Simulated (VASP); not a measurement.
A run of VASP 6.6.1 is set up as follows.

The input POSCAR:

```
ZnF2
1.0
    4.5257328840      0.0000000000      0.0000000000
    0.0000000000      4.5257328840      0.0000000000
    0.0000000000      0.0000000000      3.0730039446
Zn F
2 4
Direct
    0.0000000000      0.0000000000      0.0000000000
    0.5000000000      0.5000000000      0.5000000000
    0.3021751283      0.3021751283      0.0000000000
    0.1978248717      0.8021751283      0.5000000000
    0.6978248717      0.6978248717      0.0000000000
    0.8021751283      0.1978248717      0.5000000000
```

File INCAR.step1:

```
SYSTEM = ZnF2
ALGO     = Normal         ! electronic algorithm
EDIFF    = 1E-5           ! SCF threshold, eV
ENCUT    = 660            ! plane-wave cutoff, eV
GGA      = PE             ! functional
GGA_COMPAT= .False.      
ISMEAR   = 0              ! smearing method
LASPH    = .True.         ! aspherical terms in the spheres
LCHARG   = .False.        ! write CHGCAR
LREAL    = .False.        ! projectors in reciprocal space
LWAVE    = .True.         ! write WAVECAR
NBANDS   = 35             ! bands
NELM     = 120            ! most SCF steps
PREC     = Accurate       ! precision mode
SIGMA    = 0.02           ! smearing width, eV
```

File INCAR.step2:

```
SYSTEM = ZnF2
ALGO     = Normal         ! electronic algorithm
EDIFF    = 1E-6           ! SCF threshold, eV
ENCUT    = 660            ! plane-wave cutoff, eV
GGA_COMPAT= .False.      
ISIF     = 2              ! what is computed and relaxed
ISMEAR   = 0              ! smearing method
ISTART   = 1            
LASPH    = .True.         ! aspherical terms in the spheres
LCHARG   = .False.        ! write CHGCAR
LMIXTAU  = .True.       
LREAL    = .False.        ! projectors in reciprocal space
LWAVE    = .False.        ! write WAVECAR
METAGGA  = R2SCAN         ! meta-GGA
NBANDS   = 35             ! bands
NELM     = 120            ! most SCF steps
PREC     = Accurate       ! precision mode
SIGMA    = 0.02           ! smearing width, eV
```

Contents of KPOINTS:

```
k-points
0
Gamma
  6 6 8
  0 0 0
```

Potentials or basis: VASP PAW PBE potentials, release 64 (Zn, F).

Run with:

```bash
$ cat potpaw_PBE.64/Zn/POTCAR potpaw_PBE.64/F/POTCAR > POTCAR
$ cp INCAR.step1 INCAR
$ mpirun -np 1 vasp_std > vasp.out
$ cp INCAR.step2 INCAR
$ mpirun -np 1 vasp_std > vasp.out
```

Question: Predict the band gap on the k mesh.

Answer: 4.32 eV.

Question: What does it give for the pressure?

Answer: 14.7 GPa.

Stress tensor (GPa, compression positive):
```
14.51  0.00  0.00
 0.00 14.51  0.00
 0.00  0.00 15.02
```

Caveat: the cell stands under pressure; the PAW data sets were made with another functional, which shifts forces and pressure a little. A k mesh can miss the band edges.

Timing: the r2SCAN single point behind this (6 atoms in its input) needed 9.2 min (wall time) on one MPI rank of virtual AMD Turin. The host was shared, so the time is rough.
